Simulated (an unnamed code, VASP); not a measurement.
Two plane-wave programs on Ag

```xyz
2
Lattice="2.9039 0.0000 0.0000 -1.4519 2.5148 0.0000 0.0000 0.0000 4.7472" Properties=species:S:1:pos:R:3 pbc="T T T"
Ag    0.0000    1.6765    1.1868
Ag    1.4519    0.8383    3.5604
```

Alike in both runs: functional r2SCAN; k mesh 18 × 18 × 10; occupations gaussian, width 0.1 eV; no spin polarisation.

The unnamed code relaxed the structure, and its values are those at the end. VASP's run is a single point on that final structure, the one shown.

|  | VASP | unnamed code |
| --- | --- | --- |
| version | VASP 6.6.1 | unnamed code |
| potentials or method | VASP PAW PBE potentials, release 64 (Ag) | scalar-relativistic, plane waves, PAW |
| plane-wave cutoff (eV) | 520 | 500 |
| valence electrons in the cell | 22 | 38 |

```tsv
	VASP	unnamed code	unnamed code less VASP
gap on the k mesh at the Fermi level (eV)	none	none	-
pressure (GPa)	0.1	0.0	-0.14
```

VASP's potentials were made for PBE, not for r2SCAN. A gap of «none» marks a metal or a gap that the smearing closes. VASP's potentials hold 22 valence electrons a cell and the unnamed code's 38, so a difference there can come from the potentials and not from the codes.

Time and hardware:

|  | unnamed code | VASP |
| --- | --- | --- |
| wall time | 94 s | not given |
| run on | 1 thread | 1 core |
| processor | Arm Neoverse V1 | virtual AMD Turin |
| launch command | `dft run input.yaml --threads 1 --pin off --max-ram 2560MiB --backend cpu --events-out ev --progress --plain --runs-dir out` | `mpirun -np 1 vasp_std > vasp.out` |

Each time is that of a single run on a host shared with other jobs, which can slow it. The unnamed code's time covers its whole relaxation, of 5 steps. The unnamed code was a development build. These times show the scale of the cost.
